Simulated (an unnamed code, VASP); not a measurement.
# Two plane-wave programs on Ca

INCAR

```
ALGO     = Normal         # electronic algorithm
EDIFF    = 1E-6           # SCF threshold, eV
ENCUT    = 500            # plane-wave cutoff, eV
GGA      = PE             # functional
GGA_COMPAT= False        
ISIF     = 2              # what is computed and relaxed
ISMEAR   = 0              # smearing method
IVDW     = 12             # dispersion correction
LASPH    = True           # aspherical terms in the spheres
LCHARG   = True           # write CHGCAR
LELF     = True           # ELF
LREAL    = False          # projectors in reciprocal space
LVHAR    = True         
LWAVE    = False          # write WAVECAR
NBANDS   = 28             # bands
NELM     = 120            # most SCF steps
PREC     = Accurate       # precision mode
SIGMA    = 0.1            # smearing width, eV
```

KPOINTS

```
k-points
0
Gamma
  12 12 4
```

POSCAR

```
Ca
1.0
    3.8378967846      0.0000000000      0.0000000000
   -1.9189483923      3.3237161125      0.0000000000
    0.0000000000      0.0000000000     12.6200388323
Ca
4
Direct
    0.0000000000      0.0000000000      0.0000000000
    0.3333333333      0.6666666667      0.7500000000
    0.0000000000      0.0000000000      0.5000000000
    0.6666666667      0.3333333333      0.2500000000
```

Input for the unnamed code:

```yaml
crystal:
  lattice:
    - [3.8378967846, 0.0, 0.0]
    - [-1.9189483923, 3.3237161125, 0.0]
    - [0.0, 0.0, 12.6200388323]
  atoms:
    - { symbol: Ca, position: [0.0, 0.0, 0.0] }
    - { symbol: Ca, position: [0.3333333333, 0.6666666667, 0.75] }
    - { symbol: Ca, position: [0.0, 0.0, 0.5] }
    - { symbol: Ca, position: [0.6666666667, 0.3333333333, 0.25] }
basis:
  ecutwfc: 420
kpoints:
  mp_grid: { grid: [12, 12, 4] }
hamiltonian:
  xc: pbe
  dispersion: d3bj
scf:
  occupations: { method: gaussian, width: 0.1 }
  algorithm: direct_min
output:
  forces: true
  eigenvalues: true
  stress: true
```

Alike in both runs: task single point; functional PBE; dispersion D3(BJ); k mesh 12 × 12 × 4; occupations gaussian, width 0.1 eV; no spin polarisation.

|  | VASP | unnamed code |
| --- | --- | --- |
| version | VASP 6.6.1 | unnamed code |
| potentials or method | VASP PAW PBE potentials, release 64 (Ca_sv) | scalar-relativistic, plane waves, PAW |
| plane-wave cutoff (eV) | 500 | 420 |
| valence electrons in the cell | 40 | 40 |

|  | VASP | unnamed code | unnamed code less VASP |
| --- | --- | --- | --- |
| gap on the k mesh at the Fermi level (eV) | none | none | - |
| pressure (GPa) | 0.0 | 0.0 | -0.01 |

A gap of «none» marks a metal or a gap that the smearing closes.

Run times:

|  | unnamed code | VASP |
| --- | --- | --- |
| wall time | 35 s | not given |
| run on | 1 thread | 1 core |
| processor | Arm Neoverse V1 | Intel Xeon 8259CL |
| launch command | `dft run input.yaml --threads 1 --pin off --max-ram 2560MiB --backend cpu --events-out ev --progress --plain --runs-dir out` | `mpirun -np 1 vasp_std > vasp.out` |

Each run was timed once on a host shared with other jobs, which can slow it. A run may also have computed things that aren't shown. The unnamed code was a development build. These times show the scale of the cost.
